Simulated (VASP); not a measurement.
# CsAs2 in VASP: further runs

The runs below take CsAs2 through single point, relaxation of cell and atoms, with PBE.

Program: VASP 6.6.1. These are calculated values, not measurements. Logs are shortened: lines on timing, memory, paths and dates and some standing lists are left out, and cuts for length are marked.

## (1) The cell of the first run

Symmetry: P4/mmm, No. 123, tetragonal system. Conventional cell: a = 3.859 Å, b = 3.859 Å, c = 6.386 Å, α = 90.00°, β = 90.00°, γ = 90.00°. Within 4.9 Å of Cs (site symmetry 4/mmm) lie 8 As at 3.73 Å and 4 Cs at 3.86 Å. As (site symmetry mmm) has 8 As at 2.73 to 3.86 Å and 4 Cs at 3.73 Å within 3.9 Å.

The cell was generated, and may not be a known phase.

## (2) Single point, PBE

File INCAR:

```
SYSTEM = CsAs2
PREC = Accurate ; ENCUT = 520
EDIFF = 1E-6 ; ISMEAR = 0
SIGMA = 0.1 ; LREAL = .False.
LASPH = .True. ; NELM = 100
ALGO = Normal ; ISIF = 2
LWAVE = .False. ; LCHARG = .True.
GGA = PE ; LELF = .True.
LVHAR = .True. ; NBANDS = 16
```

File KPOINTS:

```
regular mesh
0
Gamma
  12 12 8
  0 0 0
```

File POSCAR:

```
CsAs2
1.0
    3.8587331693      0.0000000000      0.0000000000
    0.0000000000      3.8587331693      0.0000000000
    0.0000000000      0.0000000000      6.3860333521
Cs As
1 2
Direct
    0.0000000000      0.0000000000      0.0000000000
    0.5000000000      0.0000000000      0.5000000000
    0.0000000000      0.5000000000      0.5000000000
```

Potentials or basis: VASP PAW PBE potentials, release 64 (Cs_sv, As).

On the command line:

```sh
$ cat potpaw_PBE.64/Cs_sv/POTCAR potpaw_PBE.64/As/POTCAR > POTCAR
$ mpirun -np 1 vasp_std > vasp.out
```

OUTCAR:

```text
SYSTEM = CsAs2
   PREC = Accurate
   ENCUT = 520
   EDIFF = 1E-6
   ISMEAR = 0
   LREAL = .False.
   LASPH = .True.
   NELM = 100
   ISIF = 2
   GGA = PE

 ion  position               nearest neighbor table
   1  0.000  0.000  0.000-
   2  0.500  0.000  0.500-   3 2.73   3 2.73   3 2.73   3 2.73
   3  0.000  0.500  0.500-   2 2.73   2 2.73   2 2.73   2 2.73

  LATTYP: Found a simple tetragonal cell.
 ALAT       =     3.8587331693
 C/A-ratio  =     1.6549559329

  Lattice vectors:

 A1 = (   3.8587331693,   0.0000000000,   0.0000000000)
 A2 = (   0.0000000000,   3.8587331693,   0.0000000000)
 A3 = (   0.0000000000,   0.0000000000,   6.3860333521)

Analysis of symmetry for initial positions (statically):
=====================================================================
 Subroutine PRICEL returns:
 Original cell was already a primitive cell.

 Routine SETGRP: Setting up the symmetry group for a
 simple tetragonal supercell.

 Subroutine GETGRP returns: Found 16 space group operations
 (whereof 16 operations were pure point group operations)
 out of a pool of 16 trial point group operations.

The static configuration has the point symmetry D_4h.

Analysis of symmetry for dynamics (positions and initial velocities):
=====================================================================
 Subroutine PRICEL returns:
 Original cell was already a primitive cell.

 Routine SETGRP: Setting up the symmetry group for a
 simple tetragonal supercell.

 Subroutine GETGRP returns: Found 16 space group operations
 (whereof 16 operations were pure point group operations)
 out of a pool of 16 trial point group operations.

The dynamic configuration has the point symmetry D_4h.

 Subroutine INISYM returns: Found 16 space group operations
 (whereof 16 operations are pure point group operations),
 and found     1 'primitive' translations

----------------------------------------------------------------------------------------

                                     Primitive cell

  volume of cell :      95.0869

  direct lattice vectors                    reciprocal lattice vectors
     3.858733169  0.000000000  0.000000000     0.259152410  0.000000000  0.000000000
     0.000000000  3.858733169  0.000000000     0.000000000  0.259152410  0.000000000
     0.000000000  0.000000000  6.386033352     0.000000000  0.000000000  0.156591728

  length of vectors
     3.858733169  3.858733169  6.386033352     0.259152410  0.259152410  0.156591728

  position of ions in fractional coordinates (direct lattice)
[... 84 lines left out ...]
   NSW    =      0    number of steps for IOM
   IBRION =     -1    ionic relax: 0-MD 1-quasi-New 2-CG
   NFREE  =      0    steps in history (QN), initial steepest desc. (CG)
   ISIF   =      2    stress and relaxation
   ISYM   =      2    0-nonsym 1-usesym 2-fastsym
   POTIM  = 0.5000    time-step for ionic-motion
   TEBEG  =    0.0;   TEEND  =   0.0 temperature during run
   PSTRESS=    0.0 pullay stress
   NELECT =      19.0000    total number of electrons
   NUPDOWN=      -1.0000    fix difference up-down
   EMIN   =  10.00;   EMAX   =-10.00  energy-range for DOS
   EFERMI =   0.00;   METHOD = LEGACY
   ISMEAR =     0;   SIGMA  =   0.10  broadening in eV -4-tet -1-fermi 0-gaus
   EFERMI_NEDOS =   21; number of points for ismear=-14 and -15
   IALGO  =     38    algorithm
   IMIX   =      4    mixing-type and parameters
     AMIX     =   0.40;   BMIX     =  1.00
     AMIX_MAG =   1.60;   BMIX_MAG =  1.00
  volume/ion in A,a.u.               =      31.70       213.89
  Fermi-wavevector in a.u.,A,eV,Ry     =   0.957089  1.808637 12.463208  0.916020
  Thomas-Fermi vector in A             =   2.086076
   LORBIT       =      0    0 simple, 1 ext, 2 COOP (PROOUT), +10 PAW based schemes
   GGA     = PE    functional components
   LHFCALC =     F    Hartree Fock is set to
   AEXX    =    0.0000 exact exchange contribution
   IVDW    =     0    specifies the selected vdW correction
   LEPSILON=     F    determine dielectric tensor
   LRPA    =     F    only Hartree local field effects (RPA)
 non-spin polarized calculation
 Gauss-broadening in eV      SIGMA  =   0.10
  energy-cutoff  :      520.00
  volume of cell :       95.09
 maximum number of plane-waves:      2592
 NGX is ok and might be reduce to    30

 number of electron      19.0000001 magnetization

 Free energy of the ion-electron system (eV)
  ---------------------------------------------------
  ext. energy  EPLUGINS =         0.00000000
  ---------------------------------------------------
  free energy    TOTEN  =       -10.57681995 eV

  energy without entropy =      -10.57037140  energy(sigma->0) =      -10.57359568

 E-fermi :   3.3696     XC(G=0):  -8.7425

 val. band max:        3.3676309344   @ k =   0.3333   0.0000   0.5000
 cond. band min:       3.3790005015   @ k =   0.3333   0.1667   0.3750
 fundamental gap:      0.0113695672
 Fermi energy:         3.3695691069

 k-point     1 :       0.0000    0.0000    0.0000
  band No.  band energies     occupation
      1     -19.4804      2.00000
      2      -9.4745      2.00000
      3      -6.3728      2.00000
      4      -5.7517      2.00000
      5      -5.7517      2.00000
      6      -2.9952      2.00000
[... 433 lines left out ...]
      3      -6.9339      2.00000
      4      -6.4619      2.00000
      5      -5.9142      2.00000
      6      -5.9138      2.00000
[... 8 lines left out ...]
     15       9.2767      0.00000
     16       9.6641      0.00000

 [... further k-points ...]

------------------------ aborting loop because EDIFF is reached ----------------------------------------

  FORCE on cell =-STRESS in cart. coord.  units (eV):
  Direction    XX          YY          ZZ          XY          YZ          ZX
  --------------------------------------------------------------------------------------
  -------------------------------------------------------------------------------------
  Total        0.0795283      0.0795283      0.0637353      0.0000000      0.0000000      0.0000000
  in kB        1.3400212      1.3400212      1.0739157      0.0000000      0.0000000      0.0000000
  external PRESSURE =       1.2513194 kB  Pullay stress =       0.0000000 kB

 VOLUME and BASIS-vectors are now :
 -----------------------------------------------------------------------------
  energy-cutoff  :      520.00
  volume of cell :       95.09
      direct lattice vectors                 reciprocal lattice vectors
     3.858733169  0.000000000  0.000000000     0.259152410  0.000000000  0.000000000
     0.000000000  3.858733169  0.000000000     0.000000000  0.259152410  0.000000000
     0.000000000  0.000000000  6.386033352     0.000000000  0.000000000  0.156591728

 POSITION                                       TOTAL-FORCE (eV/Angst)
 -----------------------------------------------------------------------------------
      0.00000      0.00000      0.00000         0.000000      0.000000      0.000000
      1.92937      0.00000      3.19302         0.000000      0.000000      0.000000
      0.00000      1.92937      3.19302         0.000000      0.000000      0.000000
 -----------------------------------------------------------------------------------
    total drift:                                0.000000      0.000000     -0.000000

  FREE ENERGIE OF THE ION-ELECTRON SYSTEM (eV)
  ---------------------------------------------------
  free  energy   TOTEN  =       -10.5768199524 eV

  energy  without entropy=      -10.5703713988  energy(sigma->0) =      -10.57359568
```

OSZICAR:

```text
N       E                     dE             d eps       ncg     rms          rms(c)
DAV:   1     0.889562022403E+02    0.88956E+02   -0.74978E+03  4480   0.973E+02
DAV:   2    -0.384144652571E+01   -0.92798E+02   -0.88665E+02  6368   0.155E+02
DAV:   3    -0.107366637177E+02   -0.68952E+01   -0.68747E+01  5800   0.450E+01
DAV:   4    -0.107972168179E+02   -0.60553E-01   -0.60540E-01  5648   0.485E+00
DAV:   5    -0.107976089996E+02   -0.39218E-03   -0.39217E-03  5768   0.390E-01    0.249E+00
DAV:   6    -0.106516882877E+02    0.14592E+00   -0.11027E-01  5960   0.169E+00    0.152E+00
DAV:   7    -0.105705603511E+02    0.81128E-01   -0.32300E-01  6176   0.294E+00    0.291E-01
DAV:   8    -0.105761486474E+02   -0.55883E-02   -0.34838E-02  4776   0.107E+00    0.680E-02
DAV:   9    -0.105767291282E+02   -0.58048E-03   -0.18566E-03  5424   0.254E-01    0.577E-02
DAV:  10    -0.105767290453E+02    0.82915E-07   -0.26415E-04  5960   0.843E-02    0.393E-02
DAV:  11    -0.105768165348E+02   -0.87490E-04   -0.16663E-04  4984   0.720E-02    0.108E-02
DAV:  12    -0.105768180150E+02   -0.14802E-05   -0.68443E-06  5952   0.139E-02    0.430E-03
DAV:  13    -0.105768199288E+02   -0.19138E-05   -0.32682E-06  4976   0.108E-02    0.931E-04
DAV:  14    -0.105768199524E+02   -0.23618E-07   -0.48598E-07  4560   0.397E-03
   1 F= -.10576820E+02 E0= -.10573596E+02  d E =-.644855E-02
```

stdout:

```text
POSCAR found type information on POSCAR CsAs
 POSCAR found :  2 types and       3 ions
 scaLAPACK will be used
 LDA part: xc-table for (Slater+PW92), standard interpolation
 POSCAR, INCAR and KPOINTS ok, starting setup
 FFT: planning ... GRIDC
 FFT: planning ... GRID_SOFT
 FFT: planning ... GRID
 WAVECAR not read
 entering main loop
```

Wall time 85 s (1 thread of Intel Xeon 6975P-C (Granite Rapids), shared host); peak memory 0.34 GiB.

What came out:

```
Free energy            : -10.5768 eV
Pressure               : 0.1 GPa
Band gap on the k mesh : zero (an odd number of electrons rules out a gap without spin polarisation)
```

Levels at points of the mesh, in eV from the Fermi level:
```
           k point  band 7  band 8  band 9  band 10  band 11  band 12  band 13  band 14
(0.00, 0.00, 0.00)   -2.63   -2.58   -2.58     0.61     1.99     2.36     3.65     5.37
(0.50, 0.00, 0.00)   -1.96   -0.71   -0.08    -0.05     0.48     0.75     2.57     4.68
(0.50, 0.50, 0.00)   -5.28   -5.14   -1.15    -1.15     1.24     4.03     5.92     6.24
(0.00, 0.00, 0.50)   -3.73   -2.66   -2.66     0.99     1.44     3.93     3.98     5.46
(0.50, 0.00, 0.50)   -1.65   -1.15   -0.18    -0.03     0.72     0.78     2.64     2.84
(0.50, 0.50, 0.50)   -5.12   -4.90   -0.37    -0.37     0.67     3.35     3.65     3.65
```

Caveat: spin-orbit coupling is left out, which moves the levels of the heavy elements; an odd number of electrons without spin polarisation forces a metal; a magnetic or distorted state may lie lower.

(Part 1 of 2 ends here.)

The gap in the log of VASP goes by the Fermi energy; the results here count the filled bands.